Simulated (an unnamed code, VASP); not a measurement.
**One calculation of CrCoC6N6, two programs**

```
Cr Co C N
1.0
     0.00000    5.06831    5.06831
     5.06831    0.00000    5.06831
     5.06831    5.06831    0.00000
Cr Co C N
1 1 6 6
Cartesian
  0.0000 0.0000 0.0000
  5.0683 5.0683 5.0683
  2.0347 5.0683 5.0683
  5.0683 2.0347 5.0683
  5.0683 5.0683 2.0347
  8.1020 5.0683 5.0683
  5.0683 8.1020 5.0683
  5.0683 5.0683 8.1020
  3.1983 5.0683 5.0683
  5.0683 3.1983 5.0683
  5.0683 5.0683 3.1983
  6.9383 5.0683 5.0683
  5.0683 6.9383 5.0683
  5.0683 5.0683 6.9383
```

Alike in both runs: task relaxation of cell and atoms; functional PBE; k mesh 6 × 6 × 6; occupations gaussian, width 0.02 eV; collinear spin.

```csv
,VASP,unnamed code
version,VASP 6.6.1,unnamed code
potentials or method,"VASP PAW PBE potentials, release 64 (Cr_pv, Co, C, N)","scalar-relativistic, plane waves, PAW"
plane-wave cutoff (eV),600,420
valence electrons in the cell,75,85
```

VASP gave:

| Property | Result |
| --- | --- |
| gap on the k mesh at the Fermi level, each at its own relaxed structure (eV) | 1.86 |
| net moment per atom (μB) | 0.21 |
| size of the moment on the site where the two differ most (μB) | 2.54 |
| relaxed volume (Å³/atom) | 18.63 |
| relaxed length of the cell vector where the two differ most in proportion (Å) | 7.172 |

Estimate the unnamed code's values.

gap on the k mesh at the Fermi level, each at its own relaxed structure (eV): 1.85; net moment per atom (μB): 0.21; size of the moment on the site where the two differ most (μB): 2.13; relaxed volume (Å³/atom): 18.67; relaxed length of the cell vector where the two differ most in proportion (Å): 7.176.

Site moments also hang on the region over which each program counts them. VASP's potentials hold 75 valence electrons a cell and the unnamed code's 85, so a difference there can come from the potentials and not from the codes. The unnamed code's warnings: xc potential rough in thin density.

Noted on VASP's run: the standard files for N, O and F lose accuracy on very short bonds.

Cost of the runs:

|  | VASP | unnamed code |
| --- | --- | --- |
| wall time | not given | 148 s |
| run on | 4 cores (one MPI rank each) | 1 thread |
| processor | Intel Xeon Platinum 8375C (Ice Lake) | Intel Xeon Platinum 8488C (Sapphire Rapids) |
| launch command | `mpirun -np 4 vasp_std > vasp.out` | `dft run input.yaml --threads 1 --pin off --max-ram 2560MiB --backend cpu --events-out ev --progress --plain --runs-dir out` |

Each time is that of a single run on a shared host, so it is rough. The unnamed code's time covers its whole relaxation, of 4 steps. The unnamed code was a development build.
